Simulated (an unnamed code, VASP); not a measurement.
One calculation of Ga, two programs

```
Ga
1.0
     1.40650   -3.94305    0.00000
     1.40650    3.94305    0.00000
     0.00000    0.00000    3.17000
Ga
2
Direct
  0.86700 0.13300 0.25000
  0.13300 0.86700 0.75000
```

Change from the starting cell: equal xx and yy strain of -3 %, crystal datasets.

Alike in both runs: task electric field gradients; functional LDA; k mesh 12 × 12 × 10; occupations fermi-dirac, width 0.08 eV; no spin polarisation.

|  | VASP | unnamed code |
| --- | --- | --- |
| version | VASP 6.6.1 | unnamed code |
| potentials or method | VASP PAW LDA potentials, release 64 (Ga_d), cutoff 520 eV | all-electron PAW with datasets made for the crystal, scalar-relativistic |

```csv
,VASP,unnamed code,unnamed code less VASP
pressure (GPa),-0.8,-0.8,-0.09
"traceless stress, the component that is largest in VASP (GPa)",-2.20,-2.21,-0.004
rms of the force components (eV/Å),0.115,0.113,-0.0018
size of Vzz on the site where it differs most (V/Å²),28.4,29.0,+0.63
```

LDA's correlation is that of Perdew and Zunger in VASP and of Perdew and Wang (1992) in the unnamed code. Atom by atom the forces differ by 0.002 eV/Å (rms over components). The unnamed code ran all-electron here, and VASP with PAW potentials. The unnamed code's warnings: printed levels off.

Run times:

|  | VASP | unnamed code |
| --- | --- | --- |
| wall time | not given | 52 s |
| run on | 1 core | 1 thread |
| processor | Intel Xeon Platinum 8488C (Sapphire Rapids) | Arm Neoverse V1 |
| launch command | `mpirun -np 1 vasp_std > vasp.out` | `dft run input.yaml --threads 1 --pin off --max-ram 3072MiB --backend cpu --events-out ev --progress --plain --runs-dir out` |

Each run was timed once on a host shared with other jobs, which can slow it. A run may also have computed things that aren't shown. The unnamed code was a development build.
